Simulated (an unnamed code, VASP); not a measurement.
**Two plane-wave programs on GaP**

```
CELL_PARAMETERS angstrom
0.00000 2.86151 2.58899
2.86151 0.00000 2.58899
2.86151 2.86151 0.00000
ATOMIC_POSITIONS crystal
Ga 0.00000 0.00000 0.00000
P 0.75000 0.75000 0.75000
```

Change from the starting cell: strain +0.050 along x and y, -0.050 along z, atoms carried along.

Alike in both runs: task single point; functional r2SCAN; k mesh 8 × 8 × 8; occupations gaussian, width 0.05 eV; no spin polarisation.

|  | VASP | unnamed code |
| --- | --- | --- |
| version | VASP 6.6.1 | unnamed code |
| potentials or method | VASP PAW PBE potentials, release 64 (Ga_d, P) | scalar-relativistic, plane waves, PAW |
| plane-wave cutoff (eV) | 520 | 500 |
| valence electrons in the cell | 18 | 18 |

The unnamed code gave:

- gap on the k mesh at the Fermi level (eV): 1.02
- least direct gap on the mesh (eV): 1.57
- pressure (GPa): -3.8
- traceless stress, the component that is largest in VASP (GPa): 4.51

Q: Estimate VASP's values.

A: gap on the k mesh at the Fermi level (eV): 1.03; least direct gap on the mesh (eV): 1.55; pressure (GPa): -3.9; traceless stress, the component that is largest in VASP (GPa): 4.49.

VASP's potentials were made for PBE, not for r2SCAN. With one functional, cell and mesh, what is left measures potentials, basis and numerics.

Run times:

|  | VASP | unnamed code |
| --- | --- | --- |
| wall time | not given | 4.1 s |
| run on | 1 core | 2 threads |
| processor | Intel Xeon Platinum 8488C (Sapphire Rapids) | Arm Neoverse V1 |
| launch command | `mpirun -np 1 vasp_std > vasp.out` | `dft run input.yaml --threads 2 --pin off --max-ram 5120MiB --backend cpu --events-out ev --progress --plain --runs-dir out` |

Each run was timed once on a shared host, so it is rough. A run may also have computed things that aren't shown. The unnamed code was a development build. These times show the scale of the cost.
